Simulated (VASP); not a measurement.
# MgO2 (Pa-3) in VASP: further runs

MgO2 is run at these levels: r2SCAN; tasks: single point.

Program: VASP 6.6.1. These are calculated values, not measurements. Logs are shortened: lines on timing, memory, paths and dates and some standing lists are left out, and cuts for length are marked.

## (1) The cell of the first run

Symmetry: Pa-3, No. 205, cubic system. Conventional cell: a = 4.882 Å, b = 4.882 Å, c = 4.882 Å, α = 90.00°, β = 90.00°, γ = 90.00°. Mg (site symmetry -3) has 6 O at 2.10 Å within 2.8 Å. Within 2.0 Å of O (site symmetry 3) lie 1 O at 1.49 Å.

## (2) Single point, r2SCAN (9.70 Å³/atom)

File POSCAR:

```
MgO2
1.0
    4.8820395944      0.0000000000      0.0000000000
    0.0000000000      4.8820395944      0.0000000000
    0.0000000000      0.0000000000      4.8820395944
Mg O
4 8
Direct
    0.0000000000      0.5000000000      0.5000000000
    0.5000000000      0.5000000000      0.0000000000
    0.5000000000      0.0000000000      0.5000000000
    0.0000000000      0.0000000000      0.0000000000
    0.4116861259      0.0883138741      0.9116861259
    0.0883138741      0.9116861259      0.4116861259
    0.9116861259      0.4116861259      0.0883138741
    0.5883138741      0.5883138741      0.5883138741
    0.4116861259      0.4116861259      0.4116861259
    0.0883138741      0.5883138741      0.9116861259
    0.9116861259      0.0883138741      0.5883138741
    0.5883138741      0.9116861259      0.0883138741
```

File INCAR.step1:

```
PREC = Accurate ; ENCUT = 520
ISMEAR = 0 ; SIGMA = 0.02
LREAL = F ; LASPH = T
NELM = 100 ; NBANDS = 40
GGA = PE ; ALGO = Normal
EDIFF = 1E-4 ; LWAVE = T
LCHARG = F
```

File INCAR.step2:

```
PREC = Accurate ; ENCUT = 520
EDIFF = 1E-7 ; ISMEAR = 0
SIGMA = 0.02 ; LREAL = F
LASPH = T ; NELM = 100
ALGO = Normal ; ISIF = 2
LWAVE = F ; LCHARG = F
METAGGA = R2SCAN ; LMIXTAU = T
NBANDS = 40 ; ISTART = 1
```

File KPOINTS:

```
regular mesh
0
Gamma
  6 6 6
```

Potentials or basis: VASP PAW PBE potentials, release 64 (Mg, O).

The run is started by

```sh
> cat potpaw_PBE.64/Mg/POTCAR potpaw_PBE.64/O/POTCAR > POTCAR
> cp INCAR.step1 INCAR
> mpirun -np 1 vasp_std > vasp.out
> cp INCAR.step2 INCAR
> mpirun -np 1 vasp_std > vasp.out
```

OUTCAR:

```text
PREC = Accurate
   ENCUT = 520
   EDIFF = 1E-7
   ISMEAR = 0
   LREAL = F
   LASPH = T
   NELM = 100
   ISIF = 2
   METAGGA = R2SCAN
   ISTART = 1

 ion  position               nearest neighbor table
   1  0.000  0.500  0.500-   7 2.10  10 2.10   8 2.10   9 2.10   6 2.10  11 2.10   2 3.45   3 3.45
                             4 3.45   2 3.45   4 3.45   3 3.45   4 3.45   4 3.45   2 3.45   3 3.45
   2  0.500  0.500  0.000-   8 2.10   9 2.10   5 2.10   7 2.10  10 2.10  12 2.10   1 3.45   3 3.45
                             4 3.45   1 3.45   3 3.45   3 3.45   4 3.45   3 3.45   1 3.45   4 3.45
   3  0.500  0.000  0.500-   5 2.10  12 2.10   8 2.10   9 2.10  11 2.10   6 2.10   1 3.45   2 3.45
                             4 3.45   2 3.45   4 3.45   1 3.45   2 3.45   2 3.45   1 3.45   4 3.45
   4  0.000  0.000  0.000-   6 2.10  11 2.10   7 2.10  10 2.10   5 2.10  12 2.10   1 3.45   2 3.45
                             3 3.45   1 3.45   3 3.45   1 3.45   2 3.45   1 3.45   2 3.45   3 3.45
   5  0.412  0.088  0.912-  12 1.49   3 2.10   4 2.10   2 2.10
   6  0.088  0.912  0.412-  11 1.49   4 2.10   1 2.10   3 2.10
   7  0.912  0.412  0.088-  10 1.49   1 2.10   4 2.10   2 2.10
   8  0.588  0.588  0.588-   9 1.49   2 2.10   3 2.10   1 2.10
   9  0.412  0.412  0.412-   8 1.49   2 2.10   3 2.10   1 2.10
  10  0.088  0.588  0.912-   7 1.49   1 2.10   4 2.10   2 2.10
  11  0.912  0.088  0.588-   6 1.49   4 2.10   1 2.10   3 2.10
  12  0.588  0.912  0.088-   5 1.49   3 2.10   4 2.10   2 2.10

  LATTYP: Found a simple cubic cell.
 ALAT       =     4.8820395944

  Lattice vectors:

 A1 = (   4.8820395944,   0.0000000000,   0.0000000000)
 A2 = (   0.0000000000,   4.8820395944,   0.0000000000)
 A3 = (   0.0000000000,   0.0000000000,   4.8820395944)

Analysis of symmetry for initial positions (statically):
=====================================================================
 Subroutine PRICEL returns:
 Original cell was already a primitive cell.

 Routine SETGRP: Setting up the symmetry group for a
 simple cubic supercell.

 Subroutine GETGRP returns: Found 24 space group operations
 (whereof  6 operations were pure point group operations)
 out of a pool of 48 trial point group operations.

The static configuration has the point symmetry S_6 .
 The point group associated with its full space group is T_h .

Analysis of symmetry for dynamics (positions and initial velocities):
=====================================================================
 Subroutine PRICEL returns:
 Original cell was already a primitive cell.

 Routine SETGRP: Setting up the symmetry group for a
 simple cubic supercell.

 Subroutine GETGRP returns: Found 24 space group operations
 (whereof  6 operations were pure point group operations)
 out of a pool of 48 trial point group operations.

The dynamic configuration has the point symmetry S_6 .
 The point group associated with its full space group is T_h .

 Subroutine INISYM returns: Found 24 space group operations
 (whereof  6 operations are pure point group operations),
 and found     1 'primitive' translations

----------------------------------------------------------------------------------------

                                     Primitive cell

  volume of cell :     116.3600

  direct lattice vectors                    reciprocal lattice vectors
     4.882039594  0.000000000  0.000000000     0.204832423  0.000000000  0.000000000
     0.000000000  4.882039594  0.000000000     0.000000000  0.204832423  0.000000000
     0.000000000  0.000000000  4.882039594     0.000000000  0.000000000  0.204832423

  length of vectors
     4.882039594  4.882039594  4.882039594     0.204832423  0.204832423  0.204832423

  position of ions in fractional coordinates (direct lattice)
     0.000000000  0.500000000  0.500000000
     0.500000000  0.500000000  0.000000000
     0.500000000  0.000000000  0.500000000
     0.000000000  0.000000000  0.000000000
     0.411686126  0.088313874  0.911686126
     0.088313874  0.911686126  0.411686126
     0.911686126  0.411686126  0.088313874
     0.588313874  0.588313874  0.588313874
     0.411686126  0.411686126  0.411686126
     0.088313874  0.588313874  0.911686126
     0.911686126  0.088313874  0.588313874
     0.588313874  0.911686126  0.088313874

  ion indices of the primitive-cell ions
   primitive index   ion index
                 1           1
                 2           2
                 3           3
                 4           4
                 5           5
                 6           6
                 7           7
                 8           8
                 9           9
                10          10
                11          11
                12          12

----------------------------------------------------------------------------------------

 KPOINTS: regular mesh

Automatic generation of k-mesh.
 Grid dimensions read from file:
 generate k-points for:    6    6    6

 Generating k-lattice:

  Cartesian coordinates                     Fractional coordinates (reciprocal lattice)
     0.034138737  0.000000000  0.000000000     0.166666667  0.000000000  0.000000000
     0.000000000  0.034138737  0.000000000     0.000000000  0.166666667  0.000000000
     0.000000000  0.000000000  0.034138737     0.000000000  0.000000000  0.166666667

  Length of vectors
     0.034138737  0.034138737  0.034138737

  Shift w.r.t. Gamma in fractional coordinates (k-lattice)
     0.000000000  0.000000000  0.000000000

 Subroutine IBZKPT returns following result:
 ===========================================

 Found     24 irreducible k-points:

 Following reciprocal coordinates:
            Coordinates               Weight
  0.000000  0.000000  0.000000      1.000000
  0.166667  0.000000  0.000000      6.000000
  0.333333  0.000000  0.000000      6.000000
  0.500000  0.000000  0.000000      3.000000
  0.166667  0.166667  0.000000     12.000000
  0.333333  0.166667  0.000000     12.000000
[... 16 lines left out ...]
  0.500000  0.500000  0.333333      6.000000
  0.500000  0.500000  0.500000      1.000000
   k-points           NKPTS =     24   k-points in BZ     NKDIM =     24   number of bands    NBANDS=     40
   number of dos      NEDOS =    301   number of ions     NIONS =     12
   total plane-waves  NPLWV =  46656
   dimension x,y,z NGX =    36 NGY =   36 NGZ =   36
   dimension x,y,z NGXF=    72 NGYF=   72 NGZF=   72
   ions per type =               4   8
   NGX,Y,Z   is equivalent  to a cutoff of  12.26, 12.26, 12.26 a.u.
   NGXF,Y,Z  is equivalent  to a cutoff of  24.52, 24.52, 24.52 a.u.
 SYSTEM =  unknown system
   PREC   = accura    normal or accurate (medium, high low for compatibility)
   ISTART =      1    job   : 0-new  1-cont  2-samecut
   ICHARG =      0    charge: 1-file 2-atom 10-const
   ISPIN  =      1    spin polarized calculation?
   LNONCOLLINEAR =      F non collinear calculations
   LSORBIT =      F    spin-orbit coupling
   LASPH  =      T    aspherical Exc in radial PAW
   ENCUT  =  520.0 eV  38.22 Ry    6.18 a.u.   9.08  9.08  9.08*2*pi/ulx,y,z
   NELM   =    100;   NELMIN=  2; NELMDL=  0     # of ELM steps
   EDIFF  = 0.1E-06   stopping-criterion for ELM
   LREAL  =      F    real-space projection
   EDIFFG = 0.1E-05   stopping-criterion for IOM
   NSW    =      0    number of steps for IOM
   IBRION =     -1    ionic relax: 0-MD 1-quasi-New 2-CG
   NFREE  =      0    steps in history (QN), initial steepest desc. (CG)
   ISIF   =      2    stress and relaxation
   ISYM   =      2    0-nonsym 1-usesym 2-fastsym
   POTIM  = 0.5000    time-step for ionic-motion
   TEBEG  =    0.0;   TEEND  =   0.0 temperature during run
   PSTRESS=    0.0 pullay stress
   NELECT =      56.0000    total number of electrons
   NUPDOWN=      -1.0000    fix difference up-down
   EMIN   =  10.00;   EMAX   =-10.00  energy-range for DOS
   EFERMI =   0.00;   METHOD = LEGACY
   ISMEAR =     0;   SIGMA  =   0.02  broadening in eV -4-tet -1-fermi 0-gaus
   EFERMI_NEDOS =   21; number of points for ismear=-14 and -15
   IALGO  =     38    algorithm
   IMIX   =      4    mixing-type and parameters
     AMIX     =   0.40;   BMIX     =  1.00
     AMIX_MAG =   1.60;   BMIX_MAG =  1.00
  volume/ion in A,a.u.               =       9.70        65.44
  Fermi-wavevector in a.u.,A,eV,Ry     =   1.282930  2.424386 22.393948  1.645909
  Thomas-Fermi vector in A             =   2.415212
   LORBIT       =      0    0 simple, 1 ext, 2 COOP (PROOUT), +10 PAW based schemes
   METAGGA = R2SCAN    functional components
   LHFCALC =     F    Hartree Fock is set to
   AEXX    =    0.0000 exact exchange contribution
   IVDW    =     0    specifies the selected vdW correction
   LEPSILON=     F    determine dielectric tensor
   LRPA    =     F    only Hartree local field effects (RPA)
 non-spin polarized calculation
 Gauss-broadening in eV      SIGMA  =   0.02
  energy-cutoff  :      520.00
  volume of cell :      116.36
 maximum number of plane-waves:      3178
   NGX = 19   NGY = 19   NGZ = 19

 number of electron      56.0000044 magnetization

 Free energy of the ion-electron system (eV)
  ---------------------------------------------------
  ext. energy  EPLUGINS =         0.00000000
  ---------------------------------------------------
  free energy    TOTEN  =       -87.26592625 eV

  energy without entropy =      -87.26592625  energy(sigma->0) =      -87.26592625

 E-fermi :   2.4424     XC(G=0): -11.1863

 val. band max:        2.2794108298   @ k =   0.0000   0.0000   0.0000
 cond. band min:       6.8508710126   @ k =   0.3333   0.1667   0.1667
 fundamental gap:      4.5714601828
 Fermi energy:         2.4423960498

 k-point     1 :       0.0000    0.0000    0.0000
  band No.  band energies     occupation
      1     -19.7721      2.00000
      2     -19.0428      2.00000
      3     -19.0428      2.00000
      4     -19.0428      2.00000
      5     -13.2466      2.00000
      6     -13.2466      2.00000
[... 32 lines left out ...]
     39      14.6846      0.00000
     40      15.5567      0.00000

 k-point     2 :       0.1667    0.0000    0.0000
  band No.  band energies     occupation
      1     -19.7248      2.00000
      2     -19.0933      2.00000
      3     -19.0389      2.00000
      4     -19.0389      2.00000
      5     -13.2459      2.00000
      6     -13.2450      2.00000
[... 32 lines left out ...]
     39      14.7935      0.00000
     40      15.5166      0.00000

 k-point     3 :       0.3333    0.0000    0.0000
  band No.  band energies     occupation
      1     -19.5946      2.00000
      2     -19.2300      2.00000
      3     -19.0309      2.00000
      4     -19.0309      2.00000
      5     -13.2433      2.00000
      6     -13.2420      2.00000
[... 32 lines left out ...]
     39      15.1567      0.00000
     40      15.3986      0.00000

 k-point     4 :       0.5000    0.0000    0.0000
  band No.  band energies     occupation
      1     -19.4141      2.00000
      2     -19.4141      2.00000
      3     -19.0271      2.00000
      4     -19.0271      2.00000
      5     -13.2415      2.00000
      6     -13.2415      2.00000
[... 32 lines left out ...]
     39      15.1952      0.00000
     40      15.1952      0.00000
[... 772 lines left out ...]
     39      14.7650      0.00000
     40      14.7650      0.00000

 k-point    23 :       0.5000    0.5000    0.3333
  band No.  band energies     occupation
      1     -19.1918      2.00000
      2     -19.1918      2.00000
      3     -19.1918      2.00000
      4     -19.1918      2.00000
      5     -13.2495      2.00000
      6     -13.2495      2.00000
[... 32 lines left out ...]
     39      14.4310      0.00000
     40      14.4310      0.00000

 k-point    24 :       0.5000    0.5000    0.5000
  band No.  band energies     occupation
      1     -19.1862      2.00000
      2     -19.1862      2.00000
      3     -19.1862      2.00000
      4     -19.1862      2.00000
      5     -13.2657      2.00000
      6     -13.2657      2.00000
[... 32 lines left out ...]
     39      14.2826      0.00000
     40      14.2826      0.00000

------------------------ aborting loop because EDIFF is reached ----------------------------------------

  FORCE on cell =-STRESS in cart. coord.  units (eV):
  Direction    XX          YY          ZZ          XY          YZ          ZX
  --------------------------------------------------------------------------------------
  -------------------------------------------------------------------------------------
  Total       -3.0990841     -3.0990841     -3.0990841      0.0000000      0.0000000     -0.0000000
  in kB      -42.6717110    -42.6717110    -42.6717110      0.0000000      0.0000000     -0.0000000
  external PRESSURE =     -42.6717110 kB  Pullay stress =       0.0000000 kB

 VOLUME and BASIS-vectors are now :
 -----------------------------------------------------------------------------
  energy-cutoff  :      520.00
  volume of cell :      116.36
      direct lattice vectors                 reciprocal lattice vectors
     4.882039594  0.000000000  0.000000000     0.204832423  0.000000000  0.000000000
     0.000000000  4.882039594  0.000000000     0.000000000  0.204832423  0.000000000
     0.000000000  0.000000000  4.882039594     0.000000000  0.000000000  0.204832423

 POSITION                                       TOTAL-FORCE (eV/Angst)
 -----------------------------------------------------------------------------------
      0.00000      2.44102      2.44102         0.000000      0.000000      0.000000
      2.44102      2.44102      0.00000         0.000000      0.000000      0.000000
      2.44102      0.00000      2.44102         0.000000      0.000000      0.000000
      0.00000      0.00000      0.00000         0.000000      0.000000      0.000000
      2.00987      0.43115      4.45089        -0.153344      0.153344     -0.153344
      0.43115      4.45089      2.00987         0.153344     -0.153344     -0.153344
      4.45089      2.00987      0.43115        -0.153344     -0.153344      0.153344
      2.87217      2.87217      2.87217         0.153344      0.153344      0.153344
      2.00987      2.00987      2.00987        -0.153344     -0.153344     -0.153344
      0.43115      2.87217      4.45089         0.153344      0.153344     -0.153344
      4.45089      0.43115      2.87217        -0.153344      0.153344      0.153344
      2.87217      4.45089      0.43115         0.153344     -0.153344      0.153344
 -----------------------------------------------------------------------------------
    total drift:                                0.000000     -0.000000     -0.000000

  FREE ENERGIE OF THE ION-ELECTRON SYSTEM (eV)
  ---------------------------------------------------
  free  energy   TOTEN  =       -87.2659262494 eV

  energy  without entropy=      -87.2659262494  energy(sigma->0) =      -87.26592625
```

Run time: 4.9 min. Hardware: 1 thread of Intel Xeon Platinum 8488C (Sapphire Rapids), shared host; peak memory 0.26 GiB.

What came out:

```
Free energy            : -87.2659 eV
Pressure               : -4.3 GPa
Largest force          : 0.266 eV/Å
Band gap on the k mesh : 4.57 eV (least direct gap 4.69 eV)
```

Forces on the atoms (eV/Å):
```
Mg   0.000  0.000  0.000
Mg   0.000  0.000  0.000
Mg   0.000  0.000  0.000
Mg   0.000  0.000  0.000
O   -0.153  0.153 -0.153
O    0.153 -0.153 -0.153
O   -0.153 -0.153  0.153
O    0.153  0.153  0.153
O   -0.153 -0.153 -0.153
O    0.153  0.153 -0.153
O   -0.153  0.153  0.153
O    0.153 -0.153  0.153
```

Caveat: the cell stands under tension; the PAW data sets were made with another functional, which shifts forces and pressure a little. A k mesh can miss the band edges.

## (3) Single point, r2SCAN (9.98 Å³/atom)

This run uses another cell than the first one, of 9.98 Å³/atom.

File POSCAR:

```
MgO2
1.0
    4.9289851627      0.0000000000      0.0000000000
    0.0000000000      4.9289851627      0.0000000000
    0.0000000000      0.0000000000      4.9289851627
Mg O
4 8
Direct
    0.0000000000      0.5000000000      0.5000000000
    0.5000000000      0.5000000000      0.0000000000
    0.5000000000      0.0000000000      0.5000000000
    0.0000000000      0.0000000000      0.0000000000
    0.4122029904      0.0877970096      0.9122029904
    0.0877970096      0.9122029904      0.4122029904
    0.9122029904      0.4122029904      0.0877970096
    0.5877970096      0.5877970096      0.5877970096
    0.4122029904      0.4122029904      0.4122029904
    0.0877970096      0.5877970096      0.9122029904
    0.9122029904      0.0877970096      0.5877970096
    0.5877970096      0.9122029904      0.0877970096
```

File INCAR.step1:

```
PREC = Accurate
ENCUT = 520
ISMEAR = 0
SIGMA = 0.02
LREAL = F
LASPH = T
NELM = 80
NBANDS = 40
GGA = PE
ALGO = Normal
EDIFF = 1E-4
LWAVE = T
LCHARG = F
```

File INCAR.step2:

```
PREC = Accurate
ENCUT = 520
EDIFF = 1E-6
ISMEAR = 0
SIGMA = 0.02
LREAL = F
LASPH = T
NELM = 80
ALGO = Normal
ISIF = 2
LWAVE = F
LCHARG = T
METAGGA = R2SCAN
LMIXTAU = T
LELF = T
LVHAR = T
NBANDS = 40
ISTART = 1
```

KPOINTS is that of step 2.

Potentials or basis: VASP PAW PBE potentials, release 64 (Mg, O).

The run is started by

```sh
> cat potpaw_PBE.64/Mg/POTCAR potpaw_PBE.64/O/POTCAR > POTCAR
> cp INCAR.step1 INCAR
> mpirun -np 1 vasp_std > vasp.out
> cp INCAR.step2 INCAR
> mpirun -np 1 vasp_std > vasp.out
```

It took 5.6 min on 1 thread of Intel Xeon Platinum 8488C (Sapphire Rapids), shared host; peak memory 0.29 GiB.

The run converged. Its results:

* Free energy: -87.1354 eV
* Pressure: -7.7 GPa
* Largest force: 0.258 eV/Å
* Band gap on the k mesh: 4.47 eV (least direct gap 4.58 eV)

Forces on the atoms (eV/Å):
```
Mg   0.000  0.000  0.000
Mg   0.000  0.000  0.000
Mg   0.000  0.000  0.000
Mg   0.000  0.000  0.000
O   -0.149  0.149 -0.149
O    0.149 -0.149 -0.149
O   -0.149 -0.149  0.149
O    0.149  0.149  0.149
O   -0.149 -0.149 -0.149
O    0.149  0.149 -0.149
O   -0.149  0.149  0.149
O    0.149 -0.149  0.149
```

Levels at points of the mesh, in eV from the valence-band top:
```tsv
k point	band 26	band 27	band 28	band 29	band 30	band 31
(0.00, 0.00, 0.00)	-0.44	0.00	0.00	5.13	5.13	5.13
(0.50, 0.00, 0.00)	-0.66	-0.12	-0.12	4.53	4.53	5.04
(0.50, 0.50, 0.00)	-0.48	-0.48	-0.48	4.78	4.78	4.78
(0.50, 0.50, 0.50)	-0.53	-0.53	-0.53	5.10	5.10	5.10
```

Caveat: the cell stands under tension; the PAW data sets were made with another functional, which shifts forces and pressure a little. A k mesh can miss the band edges.

(Continued in part 2 of 2.)
